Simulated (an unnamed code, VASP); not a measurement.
**Sn3Te2O: VASP beside the unnamed code**

```
Sn Te O
1.0
     6.28362    0.00000    0.00000
    -3.14181    5.44177    0.00000
     0.00000    0.00000    4.41342
Sn Te O
3 2 1
Cartesian
  1.5709 2.7209 2.0280
  3.1418 0.0000 2.0280
  -1.5709 2.7209 2.0280
  3.1418 1.8139 4.2507
  0.0000 3.6278 4.2507
  0.0000 0.0000 3.9227
```

Change from the starting cell: species swapped into the ErCo3Ge2 type (P6mm, No. 183).

Alike in both runs: task relaxation of cell and atoms; functional PBE; k mesh 3 × 3 × 4; occupations gaussian, width 0.1 eV; no spin polarisation.

|  | VASP | unnamed code |
| --- | --- | --- |
| version | VASP 6.6.1 | unnamed code |
| potentials or method | VASP PAW PBE potentials, release 64 (Sn_d, Te, O), cutoff 600 eV | scalar-relativistic, plane waves, PAW |
| valence electrons in the cell | 60 | 80 |

VASP gave:

* gap on the k mesh at the Fermi level, each at its own relaxed structure (eV): none
* relaxed volume (Å³/atom): 33.28
* relaxed cell length with the largest relative difference (Å): 6.447

Question: Estimate the unnamed code's values.

Answer: gap on the k mesh at the Fermi level, each at its own relaxed structure (eV): none; relaxed volume (Å³/atom): 32.65; relaxed cell length with the largest relative difference (Å): 6.383.

A gap of «none» marks a metal or a gap that the smearing closes. VASP's potentials hold 60 valence electrons a cell and the unnamed code's 80, so a difference there can come from the potentials and not from the codes.

The k mesh is coarse, so the values compare programs but aren't converged. Spin-orbit coupling is off throughout. Noted on VASP's run: the volume moved by over 15 %.

How long it took:

|  | VASP | unnamed code |
| --- | --- | --- |
| wall time | not given | 5.3 min |
| run on | 1 core | 1 thread |
| processor | Intel Xeon 6975P-C (Granite Rapids) | Intel Xeon at 2.5 GHz (Skylake/Cascade Lake) |
| launch command | `mpirun -np 1 vasp_std > vasp.out` | `dft run input.yaml --threads 1 --pin off --max-ram 2560MiB --backend cpu --events-out ev --progress --plain --runs-dir out` |

Each time is that of a single run on a shared host, so it is rough. The unnamed code's time covers its whole relaxation, of 20 steps. The unnamed code was a development build. These times show the scale of the cost.
